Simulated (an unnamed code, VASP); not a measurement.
## InSb in VASP and in the unnamed code

```
CELL_PARAMETERS angstrom
0.00000 3.16036 2.97421
3.16036 0.00000 2.97421
3.16036 3.16036 0.00000
ATOMIC_POSITIONS crystal
In 0.00000 0.00000 0.00000
Sb 0.50000 0.50000 0.50000
```

Alike in both runs: task single point; functional PBEsol; k mesh 14 × 14 × 14; occupations gaussian, width 0.15 eV; no spin polarisation.

|  | VASP | unnamed code |
| --- | --- | --- |
| version | VASP 6.6.1 | unnamed code |
| potentials or method | VASP PAW PBE potentials, release 64 (In_d, Sb) | scalar-relativistic, plane waves, PAW |
| plane-wave cutoff (eV) | 520 | 420 |
| valence electrons in the cell | 18 | 28 |

The unnamed code gave:

| Property | Result |
| --- | --- |
| gap on the k mesh at the Fermi level (eV) | none |
| pressure (GPa) | -3.2 |
| traceless stress, the component that is largest in VASP (GPa) | 2.95 |

Problem. What did VASP give for the same quantities?

Solution. gap on the k mesh at the Fermi level (eV): none; pressure (GPa): -3.2; traceless stress, the component that is largest in VASP (GPa): 2.96.

VASP's potentials were made for PBE, not for PBEsol, and the unnamed code warns of the same on its side. A gap of «none» marks a metal or a gap that the smearing closes. VASP's potentials hold 18 valence electrons a cell and the unnamed code's 28, so a difference there can come from the potentials and not from the codes.

Neither program's run includes spin-orbit coupling.

How long it took:

|  | VASP | unnamed code |
| --- | --- | --- |
| wall time | not given | 28 s |
| run on | 1 core | 1 thread |
| processor | Intel Xeon 8259CL | Arm Neoverse N1 |
| launch command | `mpirun -np 1 vasp_std > vasp.out` | `dft run input.yaml --threads 1 --pin off --max-ram 2048MiB --backend cpu --events-out ev --progress --plain --runs-dir out` |

Each time is that of a single run on a shared host, so it is rough. A time includes anything else that the run computed. The unnamed code was a development build. These times show the scale of the cost.
